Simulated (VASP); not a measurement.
# Ta (Fd-3m) in VASP: notebook, part 3 of 3

VASP 6.6.1. Earlier steps stand in the parts before.

### Step 4. Electric field gradients, PBE (volume scaled by 1.025)

INCAR reads:

```
SYSTEM = Ta
  PREC = Accurate
  ENCUT = 520
  EDIFF = 1E-8
  ISMEAR = -1
  SIGMA = 0.03
  LREAL = .False.
  LASPH = .True.
  NELM = 60
  ALGO = Normal
  ISIF = 2
  LWAVE = .False.
  LCHARG = .False.
  GGA = PE
  LEFG = .True.
  NBANDS = 18
```

KPOINTS reads:

```
regular mesh
0
Gamma
  9 9 9
  0 0 0
```

POSCAR reads:

```
Ta
1.0
    0.0000000000      3.0785347425      3.0785347425
    3.0785347425      0.0000000000      3.0785347425
    3.0785347425      3.0785347425      0.0000000000
Ta
2
Direct
    0.0000000000      0.0000000000      0.0000000000
    0.2500000000      0.2500000000      0.2500000000
```

Potentials or basis: VASP PAW PBE potentials, release 64 (Ta_pv).

Launch:

```bash
> cat potpaw_PBE.64/Ta_pv/POTCAR > POTCAR
> mpirun -np 1 vasp_std > vasp.out
```

OUTCAR:

```text
SYSTEM = Ta
   PREC = Accurate
   ENCUT = 520
   EDIFF = 1E-8
   ISMEAR = -1
   LREAL = .False.
   LASPH = .True.
   NELM = 60
   ISIF = 2
   GGA = PE

 ion  position               nearest neighbor table
   1  0.000  0.000  0.000-   2 2.67   2 2.67   2 2.67   2 2.67
   2  0.250  0.250  0.250-   1 2.67   1 2.67   1 2.67   1 2.67

  LATTYP: Found a face centered cubic cell.
 ALAT       =     6.1570694850

  Lattice vectors:

 A1 = (   0.0000000000,   3.0785347425,   3.0785347425)
 A2 = (   3.0785347425,   0.0000000000,   3.0785347425)
 A3 = (   3.0785347425,   3.0785347425,   0.0000000000)

Analysis of symmetry for initial positions (statically):
=====================================================================
 Subroutine PRICEL returns:
 Original cell was already a primitive cell.

 Routine SETGRP: Setting up the symmetry group for a
 face centered cubic supercell.

 Subroutine GETGRP returns: Found 48 space group operations
 (whereof 24 operations were pure point group operations)
 out of a pool of 48 trial point group operations.

The static configuration has the point symmetry T_d .
 The point group associated with its full space group is O_h .

Analysis of symmetry for dynamics (positions and initial velocities):
=====================================================================
 Subroutine PRICEL returns:
 Original cell was already a primitive cell.

 Routine SETGRP: Setting up the symmetry group for a
 face centered cubic supercell.

 Subroutine GETGRP returns: Found 48 space group operations
 (whereof 24 operations were pure point group operations)
 out of a pool of 48 trial point group operations.

[... 157 lines left out ...]
      1     -32.2923      2.00000
      2     -32.2923      2.00000
      3     -32.2923      2.00000
      4     -31.5528      2.00000
      5     -31.5528      2.00000
      6     -31.5528      2.00000
[... 481 lines left out ...]
      5     -31.3869      2.00000
      6     -31.3869      2.00000
[... 10 lines left out ...]
     17       7.2759      0.00000
     18       7.2767      0.00000

 [... further k-points ...]

------------------------ aborting loop because EDIFF is reached ----------------------------------------

  FORCE on cell =-STRESS in cart. coord.  units (eV):
  Direction    XX          YY          ZZ          XY          YZ          ZX
  --------------------------------------------------------------------------------------
  -------------------------------------------------------------------------------------
  Total       -0.6135176     -0.6135176     -0.6135176     -0.0000000      0.0000000     -0.0000000
  in kB      -16.8451712    -16.8451712    -16.8451712     -0.0000000      0.0000000     -0.0000000
  external PRESSURE =     -16.8451712 kB  Pullay stress =       0.0000000 kB

 VOLUME and BASIS-vectors are now :
 -----------------------------------------------------------------------------
  energy-cutoff  :      520.00
  volume of cell :       58.35
      direct lattice vectors                 reciprocal lattice vectors
     0.000000000  3.078534743  3.078534743    -0.162414928  0.162414928  0.162414928
     3.078534743  0.000000000  3.078534743     0.162414928 -0.162414928  0.162414928
     3.078534743  3.078534743  0.000000000     0.162414928  0.162414928 -0.162414928

 POSITION                                       TOTAL-FORCE (eV/Angst)
 -----------------------------------------------------------------------------------
      0.00000      0.00000      0.00000        -0.000000     -0.000000      0.000000
      1.53927      1.53927      1.53927         0.000000      0.000000     -0.000000
 -----------------------------------------------------------------------------------
    total drift:                               -0.000000      0.000000      0.000000

  FREE ENERGIE OF THE ION-ELECTRON SYSTEM (eV)
  ---------------------------------------------------
  free  energy   TOTEN  =       -17.8576734610 eV

  energy  without entropy=      -17.8457822055  energy(sigma->0) =      -17.85172783

 Electric field gradients (V/A^2)
---------------------------------------------------------------------
 ion       V_xx      V_yy      V_zz      V_xy      V_xz      V_yz
---------------------------------------------------------------------
   1       0.000    -0.000     0.000    -0.000    -0.000    -0.000
   2       0.000    -0.000     0.000    -0.000    -0.000    -0.000
---------------------------------------------------------------------

 Electric field gradients after diagonalization (V/A^2)
 (convention: |V_zz| > |V_xx| > |V_yy|)
----------------------------------------------------------------------
 ion       V_xx      V_yy      V_zz     asymmetry (V_yy - V_xx)/ V_zz
----------------------------------------------------------------------
   1       0.000     0.000    -0.001       0.000
   2       0.000     0.000    -0.001       0.000
----------------------------------------------------------------------

           NMR quadrupolar parameters

 Cq : quadrupolar parameter    Cq=e*Q*V_zz/h
 eta: asymmetry parameters     (V_yy - V_xx)/ V_zz
 Q  : nuclear electric quadrupole moment in mb (millibarn)
----------------------------------------------------------------------
 ion       Cq(MHz)       eta       Q (mb)
----------------------------------------------------------------------
   1      -0.000       0.000       1.000
   2      -0.000       0.000       1.000
----------------------------------------------------------------------
```

OSZICAR:

```text
N       E                     dE             d eps       ncg     rms          rms(c)
DAV:   1     0.171857189910E+03    0.17186E+03   -0.12253E+04  1260   0.115E+03
DAV:   2    -0.138983467778E+02   -0.18576E+03   -0.18322E+03  1618   0.328E+02
DAV:   3    -0.181478146418E+02   -0.42495E+01   -0.41723E+01  1554   0.475E+01
DAV:   4    -0.181956044428E+02   -0.47790E-01   -0.47370E-01  1576   0.529E+00
DAV:   5    -0.181961596103E+02   -0.55517E-03   -0.55461E-03  1586   0.519E-01    0.115E+01
DAV:   6    -0.179119743214E+02    0.28419E+00   -0.56872E-01  1610   0.506E+00    0.592E+00
DAV:   7    -0.178618310067E+02    0.50143E-01   -0.19012E-01  1636   0.333E+00    0.119E+00
DAV:   8    -0.178575895920E+02    0.42414E-02   -0.18685E-02  1416   0.787E-01    0.105E-01
DAV:   9    -0.178576593908E+02   -0.69799E-04   -0.56745E-04  1390   0.160E-01    0.618E-02
DAV:  10    -0.178576741316E+02   -0.14741E-04   -0.51142E-05  1552   0.528E-02    0.529E-03
DAV:  11    -0.178576737478E+02    0.38380E-06   -0.25715E-06  1576   0.835E-03    0.488E-03
DAV:  12    -0.178576733158E+02    0.43201E-06   -0.25078E-07  1358   0.343E-03    0.829E-04
DAV:  13    -0.178576733892E+02   -0.73352E-07   -0.71077E-09   934   0.730E-04    0.234E-04
DAV:  14    -0.178576734637E+02   -0.74493E-07   -0.15462E-09   742   0.243E-04    0.350E-05
DAV:  15    -0.178576734610E+02    0.26507E-08   -0.24386E-10   728   0.896E-05
   1 F= -.17857673E+02 E0= -.17851728E+02  d E =-.118913E-01
```

It took 35 s on 1 thread of Intel Xeon 8259CL, shared host; peak memory 0.19 GiB.

What came out:

* Free energy: -17.8577 eV
* Pressure: -1.7 GPa
* Band gap on the k mesh: zero (band 11 reaches 2.23 eV, above the bottom of band 12 at 1.57 eV)

Levels at points of the mesh, in eV from the Fermi level:
| k point | band 8 | band 9 | band 10 | band 11 | band 12 | band 13 | band 14 | band 15 |
| --- | --- | --- | --- | --- | --- | --- | --- | --- |
| (0.00, 0.00, 0.00) | -0.89 | -0.89 | -0.29 | -0.29 | -0.29 | 1.96 | 1.96 | 1.96 |

Caveat: without QUAD_EFG the Cq values of the log hold for a quadrupole moment of 1 mb, not for the nuclei; spin-orbit coupling is left out, which moves the levels of the heavy elements.

### Step 5. Electric field gradients, PBE (volume scaled by 1.05)

INCAR reads:

```
PREC = Accurate
ENCUT = 520
EDIFF = 1E-8
ISMEAR = -1
SIGMA = 0.03
LREAL = F
LASPH = T
NELM = 80
ALGO = Normal
ISIF = 2
LWAVE = F
LCHARG = F
GGA = PE
LEFG = T
NBANDS = 18
```

KPOINTS reads:

```
Automatic mesh
0
Gamma
  9 9 9
```

POSCAR reads:

```
Ta
1.0
    0.0000000000      3.1033627078      3.1033627078
    3.1033627078      0.0000000000      3.1033627078
    3.1033627078      3.1033627078      0.0000000000
Ta
2
Direct
    0.0000000000      0.0000000000      0.0000000000
    0.2500000000      0.2500000000      0.2500000000
```

Potentials or basis: VASP PAW PBE potentials, release 64 (Ta_pv).

Launch:

```bash
> cat potpaw_PBE.64/Ta_pv/POTCAR > POTCAR
> mpirun -np 1 vasp_std > vasp.out
```

OUTCAR:

```text
PREC = Accurate
   ENCUT = 520
   EDIFF = 1E-8
   ISMEAR = -1
   LREAL = F
   LASPH = T
   NELM = 80
   ISIF = 2
   GGA = PE

 ion  position               nearest neighbor table
   1  0.000  0.000  0.000-   2 2.69   2 2.69   2 2.69   2 2.69
   2  0.250  0.250  0.250-   1 2.69   1 2.69   1 2.69   1 2.69

  LATTYP: Found a face centered cubic cell.
 ALAT       =     6.2067254156

  Lattice vectors:

 A1 = (   0.0000000000,   3.1033627078,   3.1033627078)
 A2 = (   3.1033627078,   0.0000000000,   3.1033627078)
 A3 = (   3.1033627078,   3.1033627078,   0.0000000000)

[... 717 lines left out ...]
  free  energy   TOTEN  =       -17.8359845401 eV

  energy  without entropy=      -17.8237633548  energy(sigma->0) =      -17.82987395

 Electric field gradients (V/A^2)
---------------------------------------------------------------------
 ion       V_xx      V_yy      V_zz      V_xy      V_xz      V_yz
---------------------------------------------------------------------
   1      -0.000     0.000    -0.000    -0.000    -0.000    -0.000
   2      -0.000     0.000    -0.000    -0.000    -0.000    -0.000
---------------------------------------------------------------------

 Electric field gradients after diagonalization (V/A^2)
 (convention: |V_zz| > |V_xx| > |V_yy|)
----------------------------------------------------------------------
 ion       V_xx      V_yy      V_zz     asymmetry (V_yy - V_xx)/ V_zz
----------------------------------------------------------------------
   1       0.000     0.000    -0.001       0.000
   2       0.000     0.000    -0.001       0.000
----------------------------------------------------------------------

           NMR quadrupolar parameters

 Cq : quadrupolar parameter    Cq=e*Q*V_zz/h
 eta: asymmetry parameters     (V_yy - V_xx)/ V_zz
 Q  : nuclear electric quadrupole moment in mb (millibarn)
----------------------------------------------------------------------
 ion       Cq(MHz)       eta       Q (mb)
----------------------------------------------------------------------
   1      -0.000       0.000       1.000
   2      -0.000       0.000       1.000
----------------------------------------------------------------------
```

OSZICAR:

```text
N       E                     dE             d eps       ncg     rms          rms(c)
DAV:   1     0.171092716543E+03    0.17109E+03   -0.12230E+04  1268   0.115E+03
DAV:   2    -0.137257638340E+02   -0.18482E+03   -0.18220E+03  1596   0.329E+02
DAV:   3    -0.181372162242E+02   -0.44115E+01   -0.43229E+01  1576   0.478E+01
DAV:   4    -0.181941403261E+02   -0.56924E-01   -0.56761E-01  1560   0.557E+00
DAV:   5    -0.181948206039E+02   -0.68028E-03   -0.67994E-03  1592   0.561E-01    0.111E+01
DAV:   6    -0.178907655178E+02    0.30406E+00   -0.63493E-01  1630   0.524E+00    0.564E+00
DAV:   7    -0.178402850709E+02    0.50480E-01   -0.19621E-01  1652   0.333E+00    0.120E+00
DAV:   8    -0.178359019980E+02    0.43831E-02   -0.18943E-02  1398   0.793E-01    0.104E-01
DAV:   9    -0.178359692754E+02   -0.67277E-04   -0.63977E-04  1436   0.168E-01    0.643E-02
DAV:  10    -0.178359852421E+02   -0.15967E-04   -0.55813E-05  1530   0.552E-02    0.570E-03
DAV:  11    -0.178359848376E+02    0.40457E-06   -0.32511E-06  1634   0.897E-03    0.519E-03
DAV:  12    -0.178359843893E+02    0.44827E-06   -0.29951E-07  1364   0.375E-03    0.856E-04
DAV:  13    -0.178359844676E+02   -0.78311E-07   -0.89679E-09   954   0.820E-04    0.218E-04
DAV:  14    -0.178359845432E+02   -0.75617E-07   -0.16103E-09   750   0.244E-04    0.397E-05
DAV:  15    -0.178359845401E+02    0.31569E-08   -0.22771E-10   734   0.901E-05
   1 F= -.17835985E+02 E0= -.17829874E+02  d E =-.122212E-01
```

It took 61 s on 1 thread of Intel Xeon 8259CL, shared host; peak memory 0.21 GiB.

Results:

```
Free energy            : -17.8360 eV
Pressure               : -3.2 GPa
Band gap on the k mesh : zero (band 11 reaches 2.11 eV, above the bottom of band 12 at 1.44 eV)
```

Levels at points of the mesh, in eV from the Fermi level:
| k point | band 8 | band 9 | band 10 | band 11 | band 12 | band 13 | band 14 | band 15 |
| --- | --- | --- | --- | --- | --- | --- | --- | --- |
| (0.00, 0.00, 0.00) | -0.85 | -0.85 | -0.29 | -0.29 | -0.29 | 1.92 | 1.92 | 1.92 |

Caveat: without QUAD_EFG the Cq values of the log hold for a quadrupole moment of 1 mb, not for the nuclei; spin-orbit coupling is left out, which moves the levels of the heavy elements.

### Step 6. Overview

| level | potentials or basis | cell | gap on the mesh (eV) | pressure (GPa) |
| --- | --- | --- | --- | --- |
| PBE | VASP PAW PBE potentials, release 64 (Ta_pv) | a = 4.318 Å, angles 60.0°, 2 atoms | none | 0.0 |
| LDA | VASP PAW LDA potentials, release 64 (Ta_pv) | a = 4.318 Å, angles 60.0°, 2 atoms | none | -5.7 |
| PBE | VASP PAW PBE potentials, release 64 (Ta_pv) | a = 4.354 Å, angles 60.0°, 2 atoms | none | -1.7 |
| PBE | VASP PAW PBE potentials, release 64 (Ta_pv) | a = 4.389 Å, angles 60.0°, 2 atoms | none | -3.2 |

Alike in all rows: task electric field gradients; no spin polarisation; k mesh 9 × 9 × 9; cutoff (eV) 520; smearing fermi-dirac 0.03 eV.

Caveats: spin-orbit coupling is left out, which moves the levels of the heavy elements.

Total energies depend on the potentials used, so only differences within one code and one set of settings carry meaning.
